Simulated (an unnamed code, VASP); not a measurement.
SiO2: VASP beside the unnamed code

```xyz
6
Lattice="4.3363 0.0000 0.0000 0.0000 4.3363 0.0000 0.0000 0.0000 2.6781" Properties=species:S:1:pos:R:3 pbc="T T T"
Si    2.1682    2.1682    1.3391
Si    0.0000    0.0000    0.0000
O     3.0112    3.0112    0.0000
O     0.8431    3.4932    1.3391
O     1.3251    1.3251    0.0000
O     3.4932    0.8431    1.3391
```

Alike in both runs: task single point; functional LDA; k mesh 6 × 6 × 10; occupations gaussian, width 0.05 eV; no spin polarisation.

|  | VASP | unnamed code |
| --- | --- | --- |
| version | VASP 6.6.1 | unnamed code |
| potentials or method | VASP PAW LDA potentials, release 64 (Si, O), cutoff 520 eV | scalar-relativistic, plane waves, PAW |
| valence electrons in the cell | 32 | 32 |

|  | VASP | unnamed code | unnamed code less VASP |
| --- | --- | --- | --- |
| gap on the k mesh at the Fermi level (eV) | 4.33 | 4.34 | +0.005 |
| least direct gap on the mesh (eV) | 4.33 | 4.34 | +0.005 |
| pressure (GPa) | -23.1 | -24.0 | -0.84 |
| traceless stress, the component that is largest in VASP (GPa) | 6.95 | 6.28 | -0.666 |
| rms of the force components (eV/Å) | 0.387 | 0.408 | +0.0207 |

LDA's correlation is that of Perdew and Zunger in VASP and of Perdew and Wang (1992) in the unnamed code. Atom by atom the forces differ by 0.021 eV/Å (rms over components).

Cost of the runs:

- unnamed code: 5.1 s of wall time on 2 threads of an Arm Neoverse N1, started by `dft run input.yaml --threads 2 --pin off --max-ram 4096MiB --backend cpu --events-out ev --progress --plain --runs-dir out`.

Each run was timed once on a shared host, so it is rough. A time includes anything else that the run computed. The unnamed code was a development build.
